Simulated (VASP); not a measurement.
## MnO2: single point with r2SCAN

MnO2:

```
Mn O
1.0
     4.40042    0.00000    0.00000
     0.00000    4.40042    0.00000
     0.00000    0.00000    2.86708
Mn O
2 4
Direct
  0.50000 0.50000 0.50000
  0.00000 0.00000 0.00000
  0.80492 0.19508 0.50000
  0.69508 0.69508 0.00000
  0.19508 0.80492 0.50000
  0.30492 0.30492 0.00000
```

```yaml
Program: VASP 6.6.1
Task: single point
Functional: r2SCAN
Potentials_or_basis: VASP PAW PBE potentials, release 64 (Mn_pv, O)
Cutoff: 520 eV
k_mesh: 6 × 6 × 9
Occupations: fermi-dirac, width 0.05 eV
Spin: collinear spin, ferromagnetic start
Starting_moments: "[4.0, 4.0, 0.0, 0.0, 0.0, 0.0] μB"
```

- Pressure: 0.3 GPa
- Largest force: 0.018 eV/Å
- Band gap on the k mesh: 0.13 eV
- Net moment: 6.00 μB per cell
- Site moments: Mn +2.81; O +0.06 μB
- Valence electrons inside the program's atomic spheres: Mn 11.68; O 5.07

Forces in eV/Å, atoms in the order of the input:
```
Mn   0.000  0.000  0.000
Mn   0.000  0.000  0.000
O    0.013 -0.013  0.000
O   -0.013 -0.013  0.000
O   -0.013  0.013  0.000
O    0.013  0.013  0.000
```

Levels at points of the mesh, in eV from the valence-band top:
Spin up:
| k point | band 24 | band 25 | band 26 | band 27 | band 28 | band 29 | band 30 | band 31 | band 32 | band 33 |
| --- | --- | --- | --- | --- | --- | --- | --- | --- | --- | --- |
| (0.00, 0.00, 0.00) | -1.40 | -0.98 | -0.98 | -0.51 | -0.49 | 0.13 | 3.20 | 3.20 | 3.89 | 8.61 |
| (0.50, 0.00, 0.00) | -1.58 | -1.48 | -1.48 | -0.88 | -0.88 | 2.65 | 2.65 | 2.99 | 2.99 | 11.07 |
| (0.50, 0.50, 0.00) | -2.33 | -1.88 | -1.88 | -0.16 | -0.16 | 1.82 | 1.82 | 3.17 | 3.17 | 12.36 |
Spin down:
| k point | band 20 | band 21 | band 22 | band 23 | band 24 | band 25 |
| --- | --- | --- | --- | --- | --- | --- |
| (0.00, 0.00, 0.00) | -0.69 | -0.69 | 0.00 | 1.00 | 1.32 | 1.49 |
| (0.50, 0.00, 0.00) | -2.63 | -0.91 | -0.91 | 1.72 | 1.72 | 2.10 |
| (0.50, 0.50, 0.00) | -2.34 | -1.71 | -1.71 | 1.01 | 1.01 | 1.50 |

Run time: 8.1 min on 1 thread of Intel(R) Xeon(R) Platinum 8375C CPU @ 2.90GHz (Ice Lake) (shared host), peak memory 0.3 GiB.

Caveat: the PAW data sets were made with another functional, which shifts forces and pressure a little; the run started ferromagnetic, and an antiferromagnetic order may lie lower in energy. A k mesh can miss the band edges.
